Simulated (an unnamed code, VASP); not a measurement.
Au: VASP beside the unnamed code

```
CELL_PARAMETERS angstrom
2.66734 0.00000 0.00000
0.00000 2.66734 0.00000
0.00000 0.00000 2.66734
ATOMIC_POSITIONS crystal
Au 0.00000 0.00000 0.00000
```

Alike in both runs: functional LDA; k mesh 12 × 12 × 12; occupations fermi-dirac, width 0.1 eV; no spin polarisation.

The unnamed code relaxed the structure, and its values are those at the end. VASP's run is a single point on that final structure, the one shown.

```csv
,VASP,unnamed code
version,VASP 6.6.1,unnamed code
potentials or method,"VASP PAW LDA potentials, release 64 (Au), cutoff 520 eV","plane waves (420 eV) with PAW, scalar-relativistic"
valence electrons in the cell,11,19
```

```csv
,VASP,unnamed code,unnamed code less VASP
pressure (GPa),0.5,0.0,-0.48
```

LDA's correlation is that of Perdew and Zunger in VASP and of Perdew and Wang (1992) in the unnamed code. VASP's potentials hold 11 valence electrons a cell and the unnamed code's 19, so a difference there can come from the potentials and not from the codes.

Spin-orbit coupling is off throughout.

Cost of the runs:

|  | VASP | unnamed code |
| --- | --- | --- |
| wall time | not given | 3.3 s |
| run on | 1 core | 2 threads |
| processor | AMD EPYC 7R13 (Zen 3) | Arm Neoverse V1 |
| launch command | `mpirun -np 1 vasp_std > vasp.out` | `dft run input.yaml --threads 2 --pin off --max-ram 5120MiB --backend cpu --events-out ev --progress --plain --runs-dir out` |

Each run was timed once on a shared host, so it is rough. The unnamed code's time covers its whole relaxation, of 5 steps. The unnamed code was a development build.
